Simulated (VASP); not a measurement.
Set up this calculation in VASP 6.6.1, as the native input.

```yaml
Task: single point
Functional: LDA
Potentials_or_basis: VASP PAW LDA potentials, release 64 (Ge_d, Fe)
Cutoff: 520 eV
k_mesh: 6 × 6 × 7
Occupations: fermi-dirac, width 0.05 eV
Spin: collinear spin, ferromagnetic start
Starting_moments: "[0.0, 0.0, 0.0, 3.0, 3.0, 3.0] μB"
Dipole_correction: no
Further_INCAR_settings: ALGO = Normal; EDIFF = 1e-06; NBANDS = 46
```

The structure of FeGe lies in POSCAR:

```
FeGe
1.0
    4.9976023358      0.0000000000      0.0000000000
   -2.4988011679      4.3280505808      0.0000000000
    0.0000000000      0.0000000000      4.1157613500
Ge Fe
3 3
Direct
    0.6666666667      0.3333333333      0.5000000000
    0.3333333333      0.6666666667      0.5000000000
    0.0000000000      0.0000000000      0.0000000000
    0.0000000000      0.5000000000      0.0000000000
    0.5000000000      0.5000000000      0.0000000000
    0.5000000000      0.0000000000      0.0000000000
```

One way to write it, as run:

INCAR

```
PREC     = Accurate       # precision mode
ENCUT    = 520            # plane-wave cutoff, eV
EDIFF    = 1E-6           # SCF threshold, eV
ISMEAR   = -1             # smearing method
SIGMA    = 0.05           # smearing width, eV
LREAL    = F              # projectors in reciprocal space
LASPH    = T              # aspherical terms in the spheres
NELM     = 150            # most SCF steps
ALGO     = Normal         # electronic algorithm
ISIF     = 2              # what is computed and relaxed
LWAVE    = F              # write WAVECAR
LCHARG   = T              # write CHGCAR
ISPIN    = 2              # spin polarisation
MAGMOM   = 0 0 0 3 3 3    # initial moments
LORBIT   = 11             # projections on sites
LMAXMIX  = 4              # l up to which the mixer works
LELF     = T              # ELF
LVHAR    = T            
NBANDS   = 46             # bands
```

KPOINTS

```
Automatic mesh
0
Gamma
  6 6 7
```

Potentials or basis: VASP PAW LDA potentials, release 64 (Ge_d, Fe).

Command:

```bash
$ cat potpaw_LDA.64/Ge_d/POTCAR potpaw_LDA.64/Fe/POTCAR > POTCAR
$ mpirun -np 1 vasp_std > vasp.out
```

It gave:

```json
{
 "Pressure": "-14.6 GPa",
 "Net moment": "3.93 μB per cell",
 "Site moments": "Ge -0.05, -0.07 (each value once); Fe +1.36 μB",
 "Valence electrons inside the program's atomic spheres": "Ge 12.37, 12.33 (each value once); Fe 7.38"
}
```

Caveat: the cell stands under tension.

Run time: 2.4 min on 1 thread of Intel(R) Xeon(R) 6975P-C (Granite Rapids) (shared host), peak memory 0.3 GiB.
